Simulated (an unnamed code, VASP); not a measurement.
**Ta2N in VASP and in the unnamed code**

INCAR

```
PREC     = Accurate       # precision mode
ENCUT    = 600            # plane-wave cutoff, eV
EDIFF    = 1E-6           # SCF threshold, eV
ISMEAR   = -1             # smearing method
SIGMA    = 0.05           # smearing width, eV
LREAL    = False          # projectors in reciprocal space
LASPH    = True           # aspherical terms in the spheres
NELM     = 150            # most SCF steps
ALGO     = Normal         # electronic algorithm
ISIF     = 3              # what is computed and relaxed
LWAVE    = False          # write WAVECAR
LCHARG   = False          # write CHGCAR
LMAXMIX  = 4              # l up to which the mixer works
LDAU     = True           # DFT+U
LDAUTYPE = 2            
LDAUL    = 2 -1           # shell
LDAUU    = 4 0            # U, eV
LDAUJ    = 0 0          
LDAUPRINT= 1            
GGA      = PS             # functional
IBRION   = 2              # ionic algorithm
NSW      = 60             # ionic steps
EDIFFG   = -0.01          # ionic threshold
```

Contents of KPOINTS:

```
Automatic mesh
0
Gamma
  10 10 6
```

POSCAR

```
Ta2N
1.0
    3.1128615060      0.0000000000      0.0000000000
   -1.5564307530      2.6958171426      0.0000000000
    0.0000000000      0.0000000000      4.8698410000
Ta N
2 1
Direct
    0.3333333333      0.6666666667      0.2547110000
    0.6666666667      0.3333333333      0.7452890000
    0.0000000000      0.0000000000      0.0000000000
```

The input input.yaml:

```yaml
crystal:
  lattice:
    - [3.112861506, 0.0, 0.0]
    - [-1.556430753, 2.6958171426, 0.0]
    - [0.0, 0.0, 4.869841]
  atoms:
    - { symbol: Ta, position: [0.3333333333, 0.6666666667, 0.254711] }
    - { symbol: Ta, position: [0.6666666667, 0.3333333333, 0.745289] }
    - { symbol: "N", position: [0.0, 0.0, 0.0] }
hamiltonian:
  xc: pbesol
  pseudopotentials: { kind: paw }
  hubbard: { sites: [{ species: Ta, l: d, u_eff: 4.0 }] }
kpoints:
  mp_grid: { grid: [10, 10, 6] }
scf:
  occupations: { method: fermi_dirac, width: 0.05 }
output:
  forces: true
  stress: true
  eigenvalues: true
  write_density: true
  write_potential: true
  elf: true
  volumetric_format: npy
relax:
  f_tol: 0.01
  max_steps: 40
  cell: { stress_tol: 0.05 }
```

Alike in both runs: task relaxation of cell and atoms; functional PBEsol; k mesh 10 × 10 × 6; occupations fermi-dirac, width 0.05 eV; no spin polarisation; Hubbard terms Ta d U = 4.0 eV.

|  | VASP | unnamed code |
| --- | --- | --- |
| version | VASP 6.6.1 | unnamed code |
| potentials or method | VASP PAW PBE potentials, release 64 (Ta_pv, N) | unnamed-code PAW |
| plane-wave cutoff (eV) | 600 | 420 |
| valence electrons in the cell | 27 | 31 |

```tsv
	VASP	unnamed code	unnamed code less VASP
gap on the k mesh at the Fermi level, each at its own relaxed structure (eV)	none	none	-
relaxed volume (Å³/atom)	13.72	13.29	-0.424
relaxed length of the cell vector where the two differ most in proportion (Å)	3.094	3.060	-0.0346
```

VASP's potentials were made for PBE, not for PBEsol. The programs project onto different local orbitals, so the same U acts differently, and such runs can settle in different states. A gap of «none» marks a metal or a gap that the smearing closes. VASP's potentials hold 27 valence electrons a cell and the unnamed code's 31, so a difference there can come from the potentials and not from the codes.

Spin-orbit coupling is off throughout. Noted on the unnamed code's run: the plane-wave basis is chosen anew once the cell has moved, so the energies of steps on either side of that aren't comparable.

Cost of the runs:

- unnamed code: 56 s of wall time on 2 threads of an Intel Xeon at 2.5 GHz (Skylake/Cascade Lake), started by `dft run input.yaml --threads 2 --pin off --max-ram 5632MiB --backend cpu --events-out ev --progress --plain --runs-dir out`.

Each time is that of a single run on a host shared with other jobs, which can slow it. The unnamed code's time covers its whole relaxation, of 8 steps. The unnamed code was a development build.
